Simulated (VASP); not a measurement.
# SiC (R3m) in VASP: G0W0 quasiparticle levels with PBE

Aim: the G0W0 quasiparticle levels of SiC with PBE.

All numbers are computed with VASP 6.6.1; they aren't measurements. Logs are shortened: lines on timing, memory, paths and dates and some standing lists are left out, and cuts for length are marked.

## (1) The cell of the first run

The structure is trigonal, space group R3m (No. 160). The conventional cell has a = 3.111 Å, b = 3.111 Å, c = 7.532 Å, α = 90.00°, β = 90.00°, γ = 120.00°. Si (site symmetry 3m) has 4 C at 1.89 to 1.90 Å within 2.5 Å. C (site symmetry 3m) has 4 Si at 1.89 to 1.90 Å within 2.5 Å.

## (2) G0W0 quasiparticle levels, PBE

POSCAR reads:

```
SiC
1.0
   -0.0169860927      2.1828467819      2.1828467819
    2.1828467819     -0.0169860927      2.1828467819
    2.1828467819      2.1828467819     -0.0169860927
Si C
1 1
Direct
   -0.0003253515     -0.0003253515     -0.0003253515
    0.2503253515      0.2503253515      0.2503253515
```

INCAR.step1 reads:

```
ALGO = Normal
EDIFF = 1E-8
ENCUT = 500
GGA = PE
ISMEAR = 0
LASPH = True
LCHARG = False
LREAL = False
LWAVE = True
NELM = 60
PREC = Accurate
SIGMA = 0.01
```

INCAR.step2 reads:

```
ALGO = Exact
EDIFF = 1E-8
ENCUT = 500
GGA = PE
ISMEAR = 0
ISTART = 1
LASPH = True
LCHARG = False
LOPTICS = True
LREAL = False
LWAVE = True
NBANDS = 91
NELM = 1
PREC = Accurate
SIGMA = 0.01
```

INCAR.step3 reads:

```
ALGO = EVGW0
EDIFF = 1E-8
ENCUT = 500
ENCUTGW = 150.0
GGA = PE
ISMEAR = 0
ISTART = 1
LASPH = True
LCHARG = False
LREAL = False
LWAVE = False
NBANDS = 91
NBANDSGW = 12
NELMGW = 1
NOMEGA = 96
OMEGAMAX = 30
PREC = Accurate
PRECFOCK = Fast
SIGMA = 0.01
```

KPOINTS reads:

```
k-points
0
Gamma
  6 6 6
```

Potentials or basis: VASP PAW PBE potentials, release 64 (Si_GW, C_GW).

Launch:

```console
> cat potpaw_PBE.64/Si_GW/POTCAR potpaw_PBE.64/C_GW/POTCAR > POTCAR
> cp INCAR.step1 INCAR
> mpirun -np 1 vasp_std > vasp.out
> cp INCAR.step2 INCAR
> mpirun -np 1 vasp_std > vasp.out
> cp INCAR.step3 INCAR
> mpirun -np 1 vasp_std > vasp.out
```

OUTCAR:

```text
EDIFF = 1E-8
   ENCUT = 500
   ENCUTGW = 150.0
   GGA = PE
   ISMEAR = 0
   ISTART = 1
   LASPH = True
   LREAL = False
   NELMGW = 1
   PREC = Accurate
   PRECFOCK = Fast

 ion  position               nearest neighbor table
   1  1.000  1.000  1.000-   2 1.89   2 1.90   2 1.90   2 1.90
   2  0.250  0.250  0.250-   1 1.89   1 1.90   1 1.90   1 1.90

  LATTYP: Found a trigonal (rhomboedric) cell.
 ALAT       =     3.0870582557
 COS(alpha) =     0.4922034737

  Lattice vectors:

 A1 = (  -0.0169860927,   2.1828467819,   2.1828467819)
 A2 = (   2.1828467819,  -0.0169860927,   2.1828467819)
 A3 = (   2.1828467819,   2.1828467819,  -0.0169860927)

Analysis of symmetry for initial positions (statically):
=====================================================================
 Subroutine PRICEL returns:
 Original cell was already a primitive cell.

 Routine SETGRP: Setting up the symmetry group for a
 trigonal (rhombohedral) supercell.

 Subroutine GETGRP returns: Found  6 space group operations
 (whereof  6 operations were pure point group operations)
 out of a pool of 12 trial point group operations.

The static configuration has the point symmetry C_3v.

Analysis of symmetry for dynamics (positions and initial velocities):
=====================================================================
 Subroutine PRICEL returns:
 Original cell was already a primitive cell.

 Routine SETGRP: Setting up the symmetry group for a
 trigonal (rhombohedral) supercell.

 Subroutine GETGRP returns: Found  6 space group operations
 (whereof  6 operations were pure point group operations)
 out of a pool of 12 trial point group operations.

The dynamic configuration has the point symmetry C_3v.

 Subroutine INISYM returns: Found  6 space group operations
 (whereof  6 operations are pure point group operations),
 and found     1 'primitive' translations

----------------------------------------------------------------------------------------

                                     Primitive cell

  volume of cell :      21.0445

  direct lattice vectors                    reciprocal lattice vectors
    -0.016986093  2.182846782  2.182846782    -0.226402197  0.228177790  0.228177790
     2.182846782 -0.016986093  2.182846782     0.228177790 -0.226402197  0.228177790
     2.182846782  2.182846782 -0.016986093     0.228177790  0.228177790 -0.226402197

  length of vectors
     3.087058256  3.087058256  3.087058256     0.394193053  0.394193053  0.394193053

  position of ions in fractional coordinates (direct lattice)
     0.999674648  0.999674648  0.999674648
     0.250325352  0.250325352  0.250325352

  ion indices of the primitive-cell ions
   primitive index   ion index
                 1           1
                 2           2

----------------------------------------------------------------------------------------

 KPOINTS: k-points

Automatic generation of k-mesh.
 Grid dimensions read from file:
 generate k-points for:    6    6    6

 Generating k-lattice:

  Cartesian coordinates                     Fractional coordinates (reciprocal lattice)
    -0.037733699  0.038029632  0.038029632     0.166666667 -0.000000000 -0.000000000
     0.038029632 -0.037733699  0.038029632    -0.000000000  0.166666667 -0.000000000
     0.038029632  0.038029632 -0.037733699    -0.000000000 -0.000000000  0.166666667

  Length of vectors
     0.065698842  0.065698842  0.065698842

  Shift w.r.t. Gamma in fractional coordinates (k-lattice)
     0.000000000  0.000000000  0.000000000

 Subroutine IBZKPT returns following result:
 ===========================================

 Found     32 irreducible k-points:

 Following reciprocal coordinates:
            Coordinates               Weight
  0.000000  0.000000  0.000000      1.000000
  0.166667 -0.000000 -0.000000      6.000000
  0.333333 -0.000000 -0.000000      6.000000
  0.500000 -0.000000 -0.000000      3.000000
  0.166667  0.166667 -0.000000      6.000000
  0.333333  0.166667 -0.000000     12.000000
[... 16 lines left out ...]
  0.500000  0.500000  0.166667      6.000000
 -0.333333  0.500000  0.166667     12.000000
 [... further k-points ...]
   k-points           NKPTS =     32   k-points in BZ     NKDIM =    216   number of bands    NBANDS=     91
   number of dos      NEDOS =    301   number of ions     NIONS =      2
   total plane-waves  NPLWV =  13824
   dimension x,y,z NGX =    24 NGY =   24 NGZ =   24
   dimension x,y,z NGXF=    48 NGYF=   48 NGZF=   48
   ions per type =               1   1
   NGX,Y,Z   is equivalent  to a cutoff of  12.92, 12.92, 12.92 a.u.
   NGXF,Y,Z  is equivalent  to a cutoff of  25.85, 25.85, 25.85 a.u.
 SYSTEM =  unknown system
   PREC   = accura    normal or accurate (medium, high low for compatibility)
   ISTART =      1    job   : 0-new  1-cont  2-samecut
   ICHARG =      0    charge: 1-file 2-atom 10-const
   ISPIN  =      1    spin polarized calculation?
   LNONCOLLINEAR =      F non collinear calculations
   LSORBIT =      F    spin-orbit coupling
   LASPH  =      T    aspherical Exc in radial PAW
   ENCUT  =  500.0 eV  36.75 Ry    6.06 a.u.   5.63  5.63  5.63*2*pi/ulx,y,z
   NELM   =     60;   NELMIN=  2; NELMDL=  0     # of ELM steps
   EDIFF  = 0.1E-07   stopping-criterion for ELM
   LREAL  =      F    real-space projection
   EDIFFG = 0.1E-06   stopping-criterion for IOM
   NSW    =      0    number of steps for IOM
   IBRION =     -1    ionic relax: 0-MD 1-quasi-New 2-CG
   NFREE  =      0    steps in history (QN), initial steepest desc. (CG)
   ISIF   =      0    stress and relaxation
   ISYM   =      3    0-nonsym 1-usesym 2-fastsym
   POTIM  = 0.5000    time-step for ionic-motion
   TEBEG  =    0.0;   TEEND  =   0.0 temperature during run
   PSTRESS=    0.0 pullay stress
   NELECT =       8.0000    total number of electrons
   NUPDOWN=      -1.0000    fix difference up-down
   EMIN   =  10.00;   EMAX   =-10.00  energy-range for DOS
   EFERMI =   0.00;   METHOD = LEGACY
   ISMEAR =     0;   SIGMA  =   0.01  broadening in eV -4-tet -1-fermi 0-gaus
   EFERMI_NEDOS =   21; number of points for ismear=-14 and -15
   IALGO  =     38    algorithm
   IMIX   =      4    mixing-type and parameters
     AMIX     =   0.40;   BMIX     =  1.00
     AMIX_MAG =   1.60;   BMIX_MAG =  1.00
  volume/ion in A,a.u.               =      10.52        71.01
  Fermi-wavevector in a.u.,A,eV,Ry     =   1.185928  2.241079 19.135575  1.406425
  Thomas-Fermi vector in A             =   2.322111
   LORBIT       =      0    0 simple, 1 ext, 2 COOP (PROOUT), +10 PAW based schemes
   GGA     = PE    functional components
   LHFCALC =     T    Hartree Fock is set to
   PRECFOCK=fast      Normal, Fast or Accurate (Low or Medium for compatibility)
   ENCUT4O =  -1.0   cutoff for four orbital integrals eV
   NKREDX  =     1    reduce k-point grid by
   NKREDY  =     1    reduce k-point grid by
   NKREDZ  =     1    reduce k-point grid by
   AEXX    =    1.0000 exact exchange contribution
   HFSCREEN=    0.0000 screening length (either q_TF or 0.3 A-1)
   HFSCREENC=   0.0000 screening length for correlation (either q_TF or 0.3 A-1)
   ENCUTFOCK=  -1.0 apply spherical cutoff to Coloumb kernel
   IVDW    =     0    specifies the selected vdW correction
   LEPSILON=     F    determine dielectric tensor
   LRPA    =     F    only Hartree local field effects (RPA)
   LRPAFORCE           =     F    calculate RPA forces
   ENCUTGW             = 150.0    cutoff for response function in eV
   ENCUTGWSOFT         = 120.0    soft cutoff for Coulomb kernel in GW response function in eV
   ENCUTLF             =  -1.0    cutoff for local field effects
   NELMGW              =     1    number of iterations in solving QP/BSE equation
   NELMHF              =     1    number of iterations in the inner HF iteration
   NKREDLFX            =     1    NKREDLFY  =   1   NKREDLFZ  =   1
 non-spin polarized calculation
 Gauss-broadening in eV      SIGMA  =   0.01
  energy-cutoff  :      500.00
  volume of cell :       21.04
 maximum number of plane-waves:       544
 NGX is ok and might be reduce to    24
   NGX = 11   NGY = 11   NGZ = 11
 maximum number of plane-waves:        92
 NGX is ok and might be reduce to    14

 QP shifts <psi_nk| G(iteration)W_0 |psi_nk>: iteration 1
 for sc-GW calculations column KS-energies equals QP-energies in previous step
 and V_xc(KS)=  KS-energies - (<T + V_ion + V_H > + <T+V_H+V_ion>^1  + <V_x>^1)

 k-point   1 :       0.0000    0.0000    0.0000
  band No.  KS-energies  QP-energies   sigma(KS)   V_xc(KS)     V^pw_x(r,r')   Z            occupation Imag(sigma)

      1      -7.6854      -8.7199     -14.1399     -12.6960     -21.6081       0.7165       2.0000       1.3599
      2       7.5588       6.9800     -15.4680     -14.7320     -17.3177       0.7864       2.0000       0.0491
      3       7.5588       6.9800     -15.4680     -14.7320     -17.3177       0.7864       2.0000       0.0491
      4       7.6608       7.0865     -15.5239     -14.7936     -17.3983       0.7863       2.0000       0.0494
      5      13.5897      14.1053     -12.4512     -13.1136      -7.3890       0.7783       0.0000      -0.1021
      6      14.6924      15.2456     -10.7890     -11.4880      -5.7499       0.7914       0.0000      -0.0999
      7      14.6924      15.2456     -10.7890     -11.4880      -5.7499       0.7914       0.0000      -0.0999
      8      14.9724      15.5318     -10.8448     -11.5534      -5.7320       0.7895       0.0000      -0.1044
      9      21.9832      22.6056     -10.5710     -11.3659      -4.4726       0.7830       0.0000      -0.2878
     10      21.9832      22.6056     -10.5710     -11.3659      -4.4726       0.7830       0.0000      -0.2878
     11      23.7897      24.0266      -9.4358      -9.7416      -2.9068       0.7744       0.0000      -0.4303
     12      24.6957      24.9612      -9.8735     -10.2178      -2.9390       0.7713       0.0000      -0.6562

 k-point   2 :       0.1667   -0.0000   -0.0000
  band No.  KS-energies  QP-energies   sigma(KS)   V_xc(KS)     V^pw_x(r,r')   Z            occupation Imag(sigma)

      1      -7.1568      -8.1816     -14.1947     -12.7732     -21.5073       0.7209       2.0000       1.2774
      2       5.1965       4.4517     -14.7662     -13.8005     -17.2343       0.7712       2.0000       0.0731
      3       7.2410       6.6356     -15.3370     -14.5657     -17.2531       0.7849       2.0000       0.0510
      4       7.3190       6.7165     -15.3836     -14.6157     -17.3243       0.7847       2.0000       0.0513
      5      13.8058      14.3145     -11.5776     -12.2230      -6.6025       0.7881       0.0000      -0.0981
      6      15.2163      15.7933     -10.8989     -11.6315      -5.6908       0.7876       0.0000      -0.1108
      7      15.3875      15.9697     -10.9732     -11.7152      -5.7104       0.7847       0.0000      -0.1157
      8      15.7605      16.4018     -12.1363     -12.9663      -6.6916       0.7727       0.0000      -0.1333
      9      20.4364      20.9392     -10.1823     -10.8208      -4.2801       0.7873       0.0000      -0.2579
     10      20.5603      21.0671     -10.2021     -10.8462      -4.2902       0.7868       0.0000      -0.2614
     11      23.1332      23.2891      -9.3912      -9.5902      -2.8159       0.7836       0.0000      -0.5043
     12      26.2263      26.5966     -10.0594     -10.5390      -3.0700       0.7723       0.0000      -0.6601
[... 324 lines left out ...]
      1      -3.3914      -4.3052     -15.0385     -13.7854     -21.3485       0.7293       2.0000       0.7496
      2       0.7638      -0.1154     -14.2381     -13.0438     -18.3850       0.7361       2.0000       0.2514
      3       3.3456       2.5023     -13.8178     -12.7094     -16.6974       0.7608       2.0000       0.1056
      4       4.7731       3.9828     -14.5928     -13.5655     -17.1767       0.7694       2.0000       0.0767
      5      10.2450      10.5330     -10.4134     -10.7696      -6.2463       0.8084       0.0000      -0.0719
      6      13.7678      14.2637     -10.9070     -11.5264      -6.1552       0.8006       0.0000      -0.0893
      7      19.3532      20.0164     -11.9537     -12.8349      -5.4205       0.7527       0.0000      -0.2727
      8      19.5723      20.2192     -11.5069     -12.3631      -4.9343       0.7554       0.0000      -0.2894
      9      21.7153      22.4231     -12.3421     -13.2964      -5.1428       0.7417       0.0000      -0.4174
     10      25.5399      26.0708     -10.7525     -11.4463      -3.5058       0.7651       0.0000      -0.6441
     11      28.8966      29.5689     -11.7550     -12.6516      -3.9760       0.7499       0.0000      -0.9302
     12      29.9529      30.6739     -11.5730     -12.5179      -4.1425       0.7630       0.0000      -0.9580

 k-point  24 :      -0.3333    0.5000    0.1667
  band No.  KS-energies  QP-energies   sigma(KS)   V_xc(KS)     V^pw_x(r,r')   Z            occupation Imag(sigma)

      1      -2.5836      -3.4672     -15.6310     -14.4078     -21.8451       0.7223       2.0000       0.6540
      2       0.3363      -0.5528     -13.8150     -12.6073     -17.9726       0.7362       2.0000       0.2745
      3       3.1334       2.2744     -13.9107     -12.7772     -16.9207       0.7578       2.0000       0.1134
      4       3.2747       2.4374     -13.5770     -12.4790     -16.3692       0.7626       2.0000       0.1038
      5      11.5602      11.9327     -11.1825     -11.6490      -6.8394       0.7984       0.0000      -0.0794
      6      14.5840      15.1254     -11.0088     -11.6883      -6.0800       0.7968       0.0000      -0.0966
      7      18.2564      18.8172     -11.2252     -11.9626      -4.9145       0.7605       0.0000      -0.2381
      8      19.6385      20.3486     -11.9510     -12.8817      -5.6778       0.7629       0.0000      -0.2441
      9      21.5545      22.2220     -11.9946     -12.9008      -4.6107       0.7366       0.0000      -0.4426
     10      25.1174      25.6493     -11.0534     -11.7527      -3.7545       0.7606       0.0000      -0.6301
     11      28.4067      29.2360     -12.0585     -13.1584      -4.4664       0.7540       0.0000      -0.8323
     12      31.3618      31.9190     -11.7391     -12.4697      -3.9861       0.7628       0.0000      -1.1963

 [... further k-points ...]
```

Run time: 14 min. Hardware: 1 thread of Intel Xeon 8259CL, shared host; peak memory 0.46 GiB.

Results:

- Quasiparticle gap: 2.09 eV
- Least direct quasiparticle gap: 5.48 eV
- Band gap of the starting levels on the mesh: 1.29 eV
- Least direct gap of the starting levels on the mesh: 4.45 eV

Caveat: the k points lie up to 0.41 Å⁻¹ apart; bands, screening cutoff and mesh are small and nothing is extrapolated, so the quasiparticle values aren't converged.
